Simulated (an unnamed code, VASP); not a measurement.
One calculation of WSe2, two programs

INCAR

```
ALGO = Normal
EDIFF = 1E-6
ENCUT = 520
GGA = PE
ISIF = 2
ISMEAR = 0
IVDW = 12
LASPH = True
LCHARG = False
LREAL = False
LWAVE = False
NBANDS = 35
NELM = 80
PREC = Accurate
SIGMA = 0.05
```

The input KPOINTS:

```
k-points
0
Gamma
  9 9 2
```

Contents of POSCAR:

```
WSe2
1.0
    3.2790216039      0.0000000000      0.0000000000
   -1.6395108019      2.8397160085      0.0000000000
    0.0000000000      0.0000000000     12.7878979243
W Se
2 4
Direct
    0.1854312196      0.3708624392      0.2500000000
    0.6666666667      0.3333333333      0.7500000000
    0.3333333333      0.6666666667      0.6182859564
    0.6666666667      0.3333333333      0.1182859564
    0.3333333333      0.6666666667      0.8817140436
    0.6666666667      0.3333333333      0.3817140436
```

Input for the unnamed code:

```yaml
crystal:
  lattice:
    - [3.2790216039, 0.0, 0.0]
    - [-1.6395108019, 2.8397160085, 0.0]
    - [0.0, 0.0, 12.7878979243]
  atoms:
    - { symbol: W, position: [0.1854312196, 0.3708624392, 0.25] }
    - { symbol: W, position: [0.6666666667, 0.3333333333, 0.75] }
    - { symbol: Se, position: [0.3333333333, 0.6666666667, 0.6182859564] }
    - { symbol: Se, position: [0.6666666667, 0.3333333333, 0.1182859564] }
    - { symbol: Se, position: [0.3333333333, 0.6666666667, 0.8817140436] }
    - { symbol: Se, position: [0.6666666667, 0.3333333333, 0.3817140436] }
basis:
  ecutwfc: 420
kpoints:
  mp_grid: { grid: [9, 9, 2] }
hamiltonian:
  xc: pbe
  pseudopotentials: { kind: paw, paw: { folder: soft_1 } }
  dispersion: d3bj
scf:
  occupations: { method: gaussian, width: 0.05 }
output:
  forces: true
  stress: true
  eigenvalues: true
```

Alike in both runs: task single point; functional PBE; dispersion D3(BJ); k mesh 9 × 9 × 2; occupations gaussian, width 0.05 eV; no spin polarisation.

|  | VASP | unnamed code |
| --- | --- | --- |
| version | VASP 6.6.1 | unnamed code |
| potentials or method | VASP PAW PBE potentials, release 64 (W_sv, Se) | scalar-relativistic, plane waves, PAW |
| plane-wave cutoff (eV) | 520 | 420 |
| valence electrons in the cell | 52 | 92 |

VASP gave:

* gap on the k mesh at the Fermi level (eV): none
* pressure (GPa): 9.2
* traceless stress, the component that is largest in VASP (GPa): -8.58
* rms of the force components (eV/Å): 1.320

**Question.** Which values does the unnamed code return?

**Answer.** gap on the k mesh at the Fermi level (eV): none; pressure (GPa): 8.9; traceless stress, the component that is largest in VASP (GPa): -8.44; rms of the force components (eV/Å): 1.303.

Atom by atom the forces differ by 0.024 eV/Å (rms over components). A gap of «none» marks a metal or a gap that the smearing closes. VASP's potentials hold 52 valence electrons a cell and the unnamed code's 92, so a difference there can come from the potentials and not from the codes.

Spin-orbit coupling is off throughout.

Cost of the runs:

- unnamed code: 35 s of wall time on 2 threads of an Arm Neoverse N1, started by `dft run input.yaml --threads 2 --pin off --max-ram 4096MiB --backend cpu --events-out ev --progress --plain --runs-dir out`.

Each time is that of a single run on a host shared with other jobs, which can slow it. A time includes anything else that the run computed. The unnamed code was a development build.
